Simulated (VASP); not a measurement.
Write the native input for VASP 6.6.1 that does the following.

| Item | Value |
| --- | --- |
| Task | single point |
| Functional | LDA |
| Potentials or basis | VASP PAW LDA potentials, release 64 (Mo_sv, B, Si) |
| Cutoff | 520 eV |
| k mesh | 3 × 3 × 3 |
| Occupations | fermi-dirac, width 0.1 eV |
| Spin | no spin polarisation |
| Dipole correction | no |
| Further INCAR settings | LREAL = Auto; ALGO = Normal; EDIFF = 1e-07; NBANDS = 94 |

The structure of SiB2Mo5 lies in POSCAR:

```
SiB2Mo5
1.0
   -0.2220900000      6.3351780000     -0.0080980000
    6.1605210000     -0.2220900000      0.0567920000
    2.9170120000      3.0639880000     -5.3790140000
Mo B Si
10 4 2
Direct
    0.8038001623      0.3114390193      0.7208185498
    0.3150321601      0.4649452726      0.7281767702
    0.4694689630      0.9783661851      0.7222945716
    0.9726036299      0.8093625764      0.7125505112
    0.6981140024      0.5195241505      0.2589875186
    0.1908297183      0.7139664644      0.2720417244
    0.0436557696      0.2063228852      0.2704668485
    0.5236369759      0.0374311095      0.2707532227
    0.9989172222      0.0044024993      1.0048545691
    0.4862432392      0.4796567822      0.0076571785
    0.9036507917      0.3781070832      0.0007552859
    0.3780350074      0.1269829585      0.9929714421
    0.1148980263      0.6374818918      0.0255265049
    0.6283565970      0.8812750139     -0.0026943713
    0.2462671002      0.2687879549      0.4829399467
    0.7551090454      0.7449009700      0.5030123630
```

One way to write it, as run:

INCAR

```
SYSTEM = SiB2Mo5
  PREC = Accurate
  ENCUT = 520
  EDIFF = 1E-7
  ISMEAR = -1
  SIGMA = 0.1
  LREAL = Auto
  LASPH = .TRUE.
  NELM = 100
  ALGO = Normal
  ISIF = 2
  LWAVE = .FALSE.
  LCHARG = .FALSE.
  NBANDS = 94
```

KPOINTS

```
regular mesh
0
G
  3 3 3
  0 0 0
```

Potentials or basis: VASP PAW LDA potentials, release 64 (Mo_sv, B, Si).

The run is started by

```sh
$ cat potpaw_LDA.64/Mo_sv/POTCAR potpaw_LDA.64/B/POTCAR potpaw_LDA.64/Si/POTCAR > POTCAR
$ mpirun -np 1 vasp_std > vasp.out
```

It gave:

| Item | Value |
| --- | --- |
| Pressure | -14.3 GPa |
| Largest force | 2.627 eV/Å |
| Band gap on the k mesh | zero (band 80 reaches 11.88 eV, above the bottom of band 81 at 11.22 eV) |

Caveat: the k points lie up to 0.39 Å⁻¹ apart; forces of over 1 eV/Å act on the atoms, so gaps and moduli don't describe the material at rest.

Run time: 12 min on 1 thread of Intel(R) Xeon(R) Platinum 8559C (Emerald Rapids) (shared host), peak memory 0.38 GiB.
